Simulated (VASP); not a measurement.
Set up this calculation in VASP 6.6.1, as the native input.

- Task: relaxation of the atoms
- Functional: PBEsol
- Potentials or basis: VASP PAW PBE potentials, release 64 (C, N)
- Cutoff: 520 eV
- k mesh: 2 × 2 × 1
- Occupations: fermi-dirac, width 0.02 eV
- Spin: collinear spin, ferromagnetic start
- Starting moments: [0.0, 0.0, 0.0, 0.0, 0.0, 0.0, 0.0, 0.0, 0.0, 0.0, 0.0, 0.0, 0.0, 0.0, 0.0, 0.0, 0.0, 0.0, 1.0] μB
- Dipole correction: no
- Further INCAR settings: LREAL = Auto; ALGO = Normal; EDIFF = 1e-06; IBRION = 2; EDIFFG = -0.03; NSW = 80

The structure of C18N lies in POSCAR:

```
C18N
1.0
    7.3980000000      0.0000000000      0.0000000000
   -3.6990000000      6.4068560000      0.0000000000
    0.0000000000      0.0000000000     12.0000000000
C N
18 1
Direct
    0.0000000000      0.0000000000      0.0833333000
    0.2222222000      0.1111111000      0.0833333000
    0.0000000000      0.3333333000      0.0833333000
    0.2222222000      0.4444444000      0.0833333000
    0.0000000000      0.6666667000      0.0833333000
    0.2222222000      0.7777778000      0.0833333000
    0.3333333000      0.0000000000      0.0833333000
    0.5555556000      0.1111111000      0.0833333000
    0.3333333000      0.3333333000      0.0833333000
    0.5555556000      0.4444444000      0.0833333000
    0.3333333000      0.6666667000      0.0833333000
    0.5555556000      0.7777778000      0.0833333000
    0.6666667000      0.0000000000      0.0833333000
    0.8888889000      0.1111111000      0.0833333000
    0.6666667000      0.3333333000      0.0833333000
    0.8888889000      0.4444444000      0.0833333000
    0.6666667000      0.6666667000      0.0833333000
    0.8888889000      0.7777778000      0.0833333000
    0.9391873000      0.9814219000      0.2050000000
```

These files were run (other wordings do the same):

INCAR

```
SYSTEM = C18N
PREC     = Accurate       ! precision mode
ENCUT    = 520            ! plane-wave cutoff, eV
EDIFF    = 1E-6           ! SCF threshold, eV
ISMEAR   = -1             ! smearing method
SIGMA    = 0.02           ! smearing width, eV
LREAL    = Auto         
LASPH    = .True.         ! aspherical terms in the spheres
NELM     = 150            ! most SCF steps
ALGO     = Normal         ! electronic algorithm
ISIF     = 2              ! what is computed and relaxed
LWAVE    = .False.        ! write WAVECAR
LCHARG   = .False.        ! write CHGCAR
ISPIN    = 2              ! spin polarisation
MAGMOM   = 0 0 0 0 0 0 0 0 0 0 0 0 0 0 0 0 0 0 1 ! initial moments
LORBIT   = 11             ! projections on sites
GGA      = PS             ! functional
IBRION   = 2              ! ionic algorithm
NSW      = 80             ! ionic steps
EDIFFG   = -0.03          ! ionic threshold
```

KPOINTS

```
Automatic mesh
0
Gamma
  2 2 1
  0 0 0
```

Potentials or basis: VASP PAW PBE potentials, release 64 (C, N).

Command:

```console
$ cat potpaw_PBE.64/C/POTCAR potpaw_PBE.64/N/POTCAR > POTCAR
$ mpirun -np 4 vasp_std > vasp.out
```

It gave:

- Energy gained by relaxing: 75.2 meV/atom
- Ionic steps: 45
- Largest force after relaxing: 0.026 eV/Å
- Net moment: 0.50 μB per cell
- Site moments: C -0.01, +0.01, +0.00, -0.00 (each value once); N +0.35 μB
- Valence electrons inside the program's atomic spheres: C 2.61, 2.64, 2.65 (each value once); N 3.67

Caveat: the k points lie up to 0.49 Å⁻¹ apart; there is no dipole correction, which matters where the two faces differ; the PAW data sets were made with another functional, which shifts forces and pressure a little.

Run time: 42 min on 4 MPI ranks on Intel(R) Xeon(R) Platinum 8488C (Sapphire Rapids), on a shared host, peak memory 0.33 GiB a rank.
